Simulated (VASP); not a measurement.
Here is a VASP 6.6.1 calculation.

The input POSCAR:

```
MgHgSe2
1.0
    4.3138610726      0.0000000000      0.0000000000
    0.0000000000      4.3138610726      0.0000000000
    0.0000000000      0.0000000000      5.9854478143
Mg Se Hg
1 2 1
Direct
    0.0000000000      0.0000000000      0.0000000000
    0.0000000000      0.5000000000      0.2354752515
    0.5000000000      0.0000000000      0.7645247485
    0.5000000000      0.5000000000      0.5000000000
```

File INCAR.step1:

```
SYSTEM = MgHgSe2
PREC = Accurate
ENCUT = 450
EDIFF = 1E-5
ISMEAR = 1
SIGMA = 0.5
LREAL = .False.
LASPH = .True.
NELM = 120
ALGO = Normal
ISIF = 2
LWAVE = .True.
LCHARG = .False.
NBANDS = 21
GGA = PE
GGA_COMPAT = .False.
```

The input INCAR.step2:

```
SYSTEM = MgHgSe2
PREC = Accurate
ENCUT = 450
EDIFF = 1E-6
ISMEAR = 1
SIGMA = 0.5
LREAL = .False.
LASPH = .True.
NELM = 120
ALGO = Normal
ISIF = 2
LWAVE = .False.
LCHARG = .False.
GGA = PE
LHFCALC = .True.
HFSCREEN = 0.2079
PRECFOCK = Normal
NBANDS = 21
ISTART = 1
GGA_COMPAT = .False.
```

File KPOINTS:

```
Automatic mesh
0
Gamma
  4 4 2
  0 0 0
```

Potentials or basis: VASP PAW PBE potentials, release 64 (Mg, Se, Hg).

Launch:

```bash
$ cat potpaw_PBE.64/Mg/POTCAR potpaw_PBE.64/Se/POTCAR potpaw_PBE.64/Hg/POTCAR > POTCAR
$ cp INCAR.step1 INCAR
$ mpirun -np 1 vasp_std > vasp.out
$ cp INCAR.step2 INCAR
$ mpirun -np 1 vasp_std > vasp.out
```

**Question.** Predict the pressure.

**Answer.** -0.1 GPa.

**Question.** Estimate the largest force.

**Answer.** 0.020 eV/Å.

Stress tensor (GPa, compression positive):
```
-0.04  0.00  0.00
 0.00 -0.04  0.00
 0.00  0.00 -0.14
```

Caveat: the k points lie up to 0.52 Å⁻¹ apart; the PAW data sets were made with another functional, which shifts forces and pressure a little.

The HSE06 single point behind this (4 atoms in its input) took 13 min of wall time on one MPI rank of AMD EPYC 7R13 (Zen 3). The host was shared with other jobs, which can slow a run.
